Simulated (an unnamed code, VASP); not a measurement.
## One calculation of Ti, two programs

```xyz
2
Lattice="0.0000 2.6804 2.6804 2.6804 0.0000 2.6804 2.6804 2.6804 0.0000" Properties=species:S:1:pos:R:3 pbc="T T T"
Ti    0.6701    0.6701    0.6701
Ti    4.6908    4.6908    4.6908
```

Alike in both runs: functional LDA; k mesh 10 × 10 × 10; occupations fermi-dirac, width 0.1 eV; no spin polarisation.

The unnamed code relaxed the structure, and its values are those at the end. VASP's run is a single point on that final structure, the one shown.

```csv
,VASP,unnamed code
version,VASP 6.6.1,unnamed code
potentials or method,"VASP PAW LDA potentials, release 64 (Ti_sv), cutoff 520 eV","plane waves (420 eV) with PAW, scalar-relativistic"
valence electrons in the cell,24,24
```

```csv
,VASP,unnamed code,unnamed code less VASP
pressure (GPa),0.5,0.0,-0.49
```

LDA's correlation is that of Perdew and Zunger in VASP and of Perdew and Wang (1992) in the unnamed code.

Run times:

|  | unnamed code | VASP |
| --- | --- | --- |
| wall time | 5.8 s | not given |
| run on | 2 threads | 1 core |
| processor | Arm Neoverse V1 | Intel Xeon 6975P-C (Granite Rapids) |
| launch command | not recorded | `mpirun -np 1 vasp_std > vasp.out` |

Each run was timed once on a shared host, so it is rough. The unnamed code's time covers its whole relaxation, of 6 steps. The unnamed code was a development build. These times show the scale of the cost.
